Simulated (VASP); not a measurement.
# Ti (P6_3/mmc) in VASP: single point with PBE

Aim: the single point of Ti with PBE.

Everything below comes from runs of VASP 6.6.1. Logs are shortened: lines on timing, memory, paths and dates and some standing lists are left out, and cuts for length are marked.

## Step 1: The cell of the first run

The structure is hexagonal, space group P6_3/mmc (No. 194). Conventional cell: a = 2.939 Å, b = 2.939 Å, c = 4.649 Å, α = 90.00°, β = 90.00°, γ = 120.00°. Ti (site symmetry -6m2) has 12 Ti at 2.88 to 2.94 Å within 3.8 Å.

## Step 2: Single point, PBE

INCAR reads:

```
SYSTEM = Ti
ALGO = Normal
EDIFF = 1E-6
ENCUT = 500
GGA = PE
GGA_COMPAT = .False.
ISIF = 2
ISMEAR = 0
LASPH = .True.
LCHARG = .False.
LREAL = .False.
LWAVE = .False.
NBANDS = 19
NELM = 120
PREC = Accurate
SIGMA = 0.1
```

KPOINTS reads:

```
k-points
0
Gamma
  18 18 10
  0 0 0
```

POSCAR reads:

```
Ti
1.0
    2.9387565292      0.0000000000      0.0000000000
   -1.4693782646      2.5450378098      0.0000000000
    0.0000000000      0.0000000000      4.6492623852
Ti
2
Direct
    0.3333333333      0.6666666667      0.2500000000
    0.6666666667      0.3333333333      0.7500000000
```

Potentials or basis: VASP PAW PBE potentials, release 64 (Ti_sv).

Launch:

```console
$ cat potpaw_PBE.64/Ti_sv/POTCAR > POTCAR
$ mpirun -np 1 vasp_std > vasp.out
```

OUTCAR:

```text
SYSTEM = Ti
   EDIFF = 1E-6
   ENCUT = 500
   GGA = PE
   ISIF = 2
   ISMEAR = 0
   LASPH = .True.
   LREAL = .False.
   NELM = 120
   PREC = Accurate

 ion  position               nearest neighbor table
   1  0.333  0.667  0.250-   2 2.88   2 2.88   2 2.88   2 2.88   2 2.88   2 2.88
   2  0.667  0.333  0.750-   1 2.88   1 2.88   1 2.88   1 2.88   1 2.88   1 2.88

  LATTYP: Found a hexagonal cell.
 ALAT       =     2.9387565292
 C/A-ratio  =     1.5820508909

  Lattice vectors:

 A1 = (   2.9387565292,   0.0000000000,   0.0000000000)
 A2 = (  -1.4693782646,   2.5450378098,   0.0000000000)
 A3 = (   0.0000000000,   0.0000000000,   4.6492623852)

Analysis of symmetry for initial positions (statically):
=====================================================================
 Subroutine PRICEL returns:
 Original cell was already a primitive cell.

 Routine SETGRP: Setting up the symmetry group for a
 hexagonal supercell.

 Subroutine GETGRP returns: Found 24 space group operations
 (whereof 12 operations were pure point group operations)
 out of a pool of 24 trial point group operations.

The static configuration has the point symmetry D_3d.
 The point group associated with its full space group is D_6h.

Analysis of symmetry for dynamics (positions and initial velocities):
=====================================================================
 Subroutine PRICEL returns:
 Original cell was already a primitive cell.

 Routine SETGRP: Setting up the symmetry group for a
 hexagonal supercell.

 Subroutine GETGRP returns: Found 24 space group operations
 (whereof 12 operations were pure point group operations)
 out of a pool of 24 trial point group operations.

The dynamic configuration has the point symmetry D_3d.
 The point group associated with its full space group is D_6h.

 Subroutine INISYM returns: Found 24 space group operations
 (whereof 12 operations are pure point group operations),
 and found     1 'primitive' translations

----------------------------------------------------------------------------------------

                                     Primitive cell

  volume of cell :      34.7730

  direct lattice vectors                    reciprocal lattice vectors
     2.938756529  0.000000000  0.000000000     0.340279976  0.196460736  0.000000000
    -1.469378265  2.545037810  0.000000000     0.000000000  0.392921471  0.000000000
[... 76 lines left out ...]
   PREC   = accura    normal or accurate (medium, high low for compatibility)
   ISTART =      0    job   : 0-new  1-cont  2-samecut
   ICHARG =      2    charge: 1-file 2-atom 10-const
   ISPIN  =      1    spin polarized calculation?
   LNONCOLLINEAR =      F non collinear calculations
   LSORBIT =      F    spin-orbit coupling
   LASPH  =      T    aspherical Exc in radial PAW
   ENCUT  =  500.0 eV  36.75 Ry    6.06 a.u.   5.36  5.36  8.48*2*pi/ulx,y,z
   NELM   =    120;   NELMIN=  2; NELMDL= -5     # of ELM steps
   EDIFF  = 0.1E-05   stopping-criterion for ELM
   LREAL  =      F    real-space projection
   EDIFFG = 0.1E-04   stopping-criterion for IOM
   NSW    =      0    number of steps for IOM
   IBRION =     -1    ionic relax: 0-MD 1-quasi-New 2-CG
   NFREE  =      0    steps in history (QN), initial steepest desc. (CG)
   ISIF   =      2    stress and relaxation
   ISYM   =      2    0-nonsym 1-usesym 2-fastsym
   POTIM  = 0.5000    time-step for ionic-motion
   TEBEG  =    0.0;   TEEND  =   0.0 temperature during run
   PSTRESS=    0.0 pullay stress
   NELECT =      24.0000    total number of electrons
   NUPDOWN=      -1.0000    fix difference up-down
   EMIN   =  10.00;   EMAX   =-10.00  energy-range for DOS
   EFERMI =   0.00;   METHOD = LEGACY
   ISMEAR =     0;   SIGMA  =   0.10  broadening in eV -4-tet -1-fermi 0-gaus
   EFERMI_NEDOS =   21; number of points for ismear=-14 and -15
   IALGO  =     38    algorithm
   IMIX   =      4    mixing-type and parameters
     AMIX     =   0.40;   BMIX     =  1.00
     AMIX_MAG =   1.60;   BMIX_MAG =  1.00
  volume/ion in A,a.u.               =      17.39       117.33
  Fermi-wavevector in a.u.,A,eV,Ry     =   1.446765  2.733989 28.478742  2.093128
  Thomas-Fermi vector in A             =   2.564796
   LORBIT       =      0    0 simple, 1 ext, 2 COOP (PROOUT), +10 PAW based schemes
   GGA     = PE    functional components
   LHFCALC =     F    Hartree Fock is set to
   AEXX    =    0.0000 exact exchange contribution
   IVDW    =     0    specifies the selected vdW correction
   LEPSILON=     F    determine dielectric tensor
   LRPA    =     F    only Hartree local field effects (RPA)
 non-spin polarized calculation
 Gauss-broadening in eV      SIGMA  =   0.10
  energy-cutoff  :      500.00
  volume of cell :       34.77
 maximum number of plane-waves:       911
 NGX is ok and might be reduce to    24

 number of electron      24.0000002 magnetization

 Free energy of the ion-electron system (eV)
  ---------------------------------------------------
  ext. energy  EPLUGINS =         0.00000000
  ---------------------------------------------------
  free energy    TOTEN  =       -15.67700351 eV

  energy without entropy =      -15.66758672  energy(sigma->0) =      -15.67229512

 E-fermi :   8.3357     XC(G=0): -11.4925

 val. band max:        8.3259773378   @ k =   0.1667   0.0000   0.1000
 cond. band min:       8.3521310145   @ k =   0.0556   0.0000   0.5000
 fundamental gap:      0.0261536767
 Fermi energy:         8.3357100282

 k-point     1 :       0.0000    0.0000    0.0000
  band No.  band energies     occupation
      1     -48.5381      2.00000
      2     -48.4016      2.00000
      3     -25.1265      2.00000
      4     -24.4844      2.00000
      5     -24.4844      2.00000
      6     -24.4194      2.00000
[... 505 lines left out ...]
      6     -24.6490      2.00000
[... 11 lines left out ...]
     18      11.8035      0.00000
     19      12.5328      0.00000

 [... further k-points ...]
[... 5 lines left out ...]
  --------------------------------------------------------------------------------------
  -------------------------------------------------------------------------------------
  Total       -0.0570048     -0.0570048     -0.0578532      0.0000000     -0.0000000      0.0000000
  in kB       -2.6265167     -2.6265167     -2.6656044      0.0000000     -0.0000000      0.0000000
  external PRESSURE =      -2.6395460 kB  Pullay stress =       0.0000000 kB

 VOLUME and BASIS-vectors are now :
 -----------------------------------------------------------------------------
  energy-cutoff  :      500.00
  volume of cell :       34.77
      direct lattice vectors                 reciprocal lattice vectors
     2.938756529  0.000000000  0.000000000     0.340279976  0.196460736  0.000000000
    -1.469378265  2.545037810  0.000000000     0.000000000  0.392921471  0.000000000
     0.000000000  0.000000000  4.649262385     0.000000000  0.000000000  0.215087882

 POSITION                                       TOTAL-FORCE (eV/Angst)
 -----------------------------------------------------------------------------------
     -0.00000      1.69669      1.16232         0.000000     -0.000000      0.000000
      1.46938      0.84835      3.48695        -0.000000      0.000000      0.000000
 -----------------------------------------------------------------------------------
    total drift:                               -0.000000      0.000000     -0.000000

  FREE ENERGIE OF THE ION-ELECTRON SYSTEM (eV)
  ---------------------------------------------------
  free  energy   TOTEN  =       -15.6770035106 eV

  energy  without entropy=      -15.6675867230  energy(sigma->0) =      -15.67229512
```

OSZICAR:

```text
N       E                     dE             d eps       ncg     rms          rms(c)
DAV:   1     0.261100972851E+03    0.26110E+03   -0.12801E+04  8444   0.154E+03
DAV:   2     0.126274880355E+02   -0.24847E+03   -0.24444E+03  8639   0.437E+02
DAV:   3    -0.164932293785E+02   -0.29121E+02   -0.28769E+02 15672   0.123E+02
DAV:   4    -0.177062563590E+02   -0.12130E+01   -0.12114E+01  9718   0.260E+01
DAV:   5    -0.177628304022E+02   -0.56574E-01   -0.56568E-01 12606   0.404E+00    0.118E+01
DAV:   6    -0.156734132667E+02    0.20894E+01   -0.76005E+00  9783   0.276E+01    0.296E+00
DAV:   7    -0.156583182198E+02    0.15095E-01   -0.70714E-01 12728   0.610E+00    0.207E+00
DAV:   8    -0.156845181109E+02   -0.26200E-01   -0.19874E-01  9280   0.513E+00    0.698E-01
DAV:   9    -0.156765847542E+02    0.79334E-02   -0.44455E-02  9562   0.213E+00    0.680E-02
DAV:  10    -0.156769800072E+02   -0.39525E-03   -0.31701E-03 12223   0.334E-01    0.765E-02
DAV:  11    -0.156770153172E+02   -0.35310E-04   -0.10581E-04 10635   0.717E-02    0.382E-02
DAV:  12    -0.156770029774E+02    0.12340E-04   -0.39055E-05  9198   0.535E-02    0.241E-03
DAV:  13    -0.156770035106E+02   -0.53320E-06   -0.10286E-06  6505   0.859E-03
   1 F= -.15677004E+02 E0= -.15672295E+02  d E =-.941679E-02
```

Wall time 2 min (1 thread of Intel Xeon (Emerald Rapids), shared host); peak memory 0.24 GiB.

Results:

| Quantity | Value |
| --- | --- |
| Free energy | -15.6770 eV |
| Pressure | -0.3 GPa |
| Band gap on the k mesh | zero (bands 12 and 13 overlap by 1.10 eV) |

Levels at points of the mesh, in eV from the Fermi level:
```tsv
k point	band 10	band 11	band 12	band 13	band 14	band 15
(0.00, 0.00, 0.00)	-2.70	0.76	0.76	0.77	0.88	1.26
(0.50, 0.00, 0.00)	-2.16	-1.85	-0.65	0.46	0.62	1.17
(0.00, 0.00, 0.50)	-4.36	0.08	0.08	0.67	0.67	0.67
(0.50, 0.00, 0.50)	-2.55	-0.82	-0.82	1.31	1.31	1.71
```

The gap in the log of VASP goes by the Fermi energy; the results here count the filled bands.